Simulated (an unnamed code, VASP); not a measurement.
**One calculation of KLaMgWO6, two programs**

File POSCAR:

```
KLaMgWO6
1.0
    0.0000000000      3.9476506011      3.9476506011
    3.9476506011      0.0000000000      3.9476506011
    3.9476506011      3.9476506011      0.0000000000
K La Mg W O
1 1 1 1 6
Direct
    0.7500000000      0.7500000000      0.7500000000
    0.2500000000      0.2500000000      0.2500000000
    0.0000000000      0.0000000000      0.0000000000
    0.5000000000      0.5000000000      0.5000000000
    0.7420464921      0.2579535079      0.2579535079
    0.2579535079      0.7420464921      0.7420464921
    0.7420464921      0.7420464921      0.2579535079
    0.2579535079      0.2579535079      0.7420464921
    0.2579535079      0.7420464921      0.2579535079
    0.7420464921      0.2579535079      0.7420464921
```

File INCAR.step1:

```
SYSTEM = KLaMgWO6
PREC = Accurate
ENCUT = 520
EDIFF = 1E-5
ISMEAR = 0
SIGMA = 0.01
LREAL = .False.
LASPH = .True.
NELM = 80
ALGO = Normal
ISIF = 2
LWAVE = .True.
LCHARG = .False.
GGA = PE
NBANDS = 47
KPAR = 4
```

INCAR.step2

```
SYSTEM = KLaMgWO6
PREC = Accurate
ENCUT = 520
EDIFF = 1E-7
ISMEAR = 0
SIGMA = 0.01
LREAL = .False.
LASPH = .True.
NELM = 80
ALGO = Normal
ISIF = 2
LWAVE = .False.
LCHARG = .False.
GGA = PE
LHFCALC = .True.
AEXX = 0.25
PRECFOCK = Fast
ISTART = 1
NBANDS = 47
KPAR = 4
```

Contents of KPOINTS:

```
regular mesh
0
Gamma
  4 4 4
  0 0 0
```

Input for the unnamed code:

```yaml
crystal:
  lattice:
    - [0.0, 3.9476506011, 3.9476506011]
    - [3.9476506011, 0.0, 3.9476506011]
    - [3.9476506011, 3.9476506011, 0.0]
  atoms:
    - { symbol: K, position: [0.75, 0.75, 0.75] }
    - { symbol: La, position: [0.25, 0.25, 0.25] }
    - { symbol: Mg, position: [0.0, 0.0, 0.0] }
    - { symbol: W, position: [0.5, 0.5, 0.5] }
    - { symbol: O, position: [0.7420464921, 0.2579535079, 0.2579535079] }
    - { symbol: O, position: [0.2579535079, 0.7420464921, 0.7420464921] }
    - { symbol: O, position: [0.7420464921, 0.7420464921, 0.2579535079] }
    - { symbol: O, position: [0.2579535079, 0.2579535079, 0.7420464921] }
    - { symbol: O, position: [0.2579535079, 0.7420464921, 0.2579535079] }
    - { symbol: O, position: [0.7420464921, 0.2579535079, 0.7420464921] }
kpoints:
  mp_grid: { grid: [4, 4, 4] }
  band_path:
    path:
      - [0.0, 0.0, 0.0]
      - [-0.5, -0.5, 0.0]
      - [-0.375, -0.375, 0.25]
      - [-0.375, 0.0, 0.375]
      - [0.0, 0.0, 0.5]
      - [-0.5, -0.25, 0.25]
      - [0.0, 0.5, 0.5]
    npoints: 1
hamiltonian:
  xc: pbe0
scf:
  occupations: { method: fixed }
  n_extra_bands: 6
output:
  forces: true
  stress: true
  eigenvalues: true
  write_density: true
  write_potential: true
  elf: true
  volumetric_format: npy
```

Alike in both runs: task single point; functional PBE0; k mesh 4 × 4 × 4; no spin polarisation.

```csv
,VASP,unnamed code
version,VASP 6.6.1,unnamed code
potentials or method,"VASP PAW PBE potentials, release 64 (K_sv, La, Mg, W_sv, O)","plane waves, PAW"
plane-wave cutoff (eV),520,420
occupations,"gaussian, width 0.01 eV",fixed
valence electrons in the cell,72,80
```

|  | VASP | unnamed code | unnamed code less VASP |
| --- | --- | --- | --- |
| gap on the k mesh at the Fermi level (eV) | 4.91 | 4.94 | +0.022 |
| pressure (GPa) | -0.7 | -1.4 | -0.72 |
| rms of the force components (eV/Å) | 0.072 | 0.151 | +0.0788 |

Atom by atom the forces differ by 0.079 eV/Å (rms over components). VASP's potentials hold 72 valence electrons a cell and the unnamed code's 80, so a difference there can come from the potentials and not from the codes. The unnamed code's warnings: stress exchange threshold loose, stress scf threshold loose.

Neither program's run includes spin-orbit coupling.

Cost of the runs:

- unnamed code: 52 s of wall time on 8 threads of an Arm Neoverse V2, started by `dft run input.yaml --threads 8 --pin off --max-ram 11059MiB --backend cpu --events-out ev --progress --plain --runs-dir out`.

Each run was timed once on a shared host, so it is rough. A time includes anything else that the run computed. The unnamed code was a development build. These times show the scale of the cost.
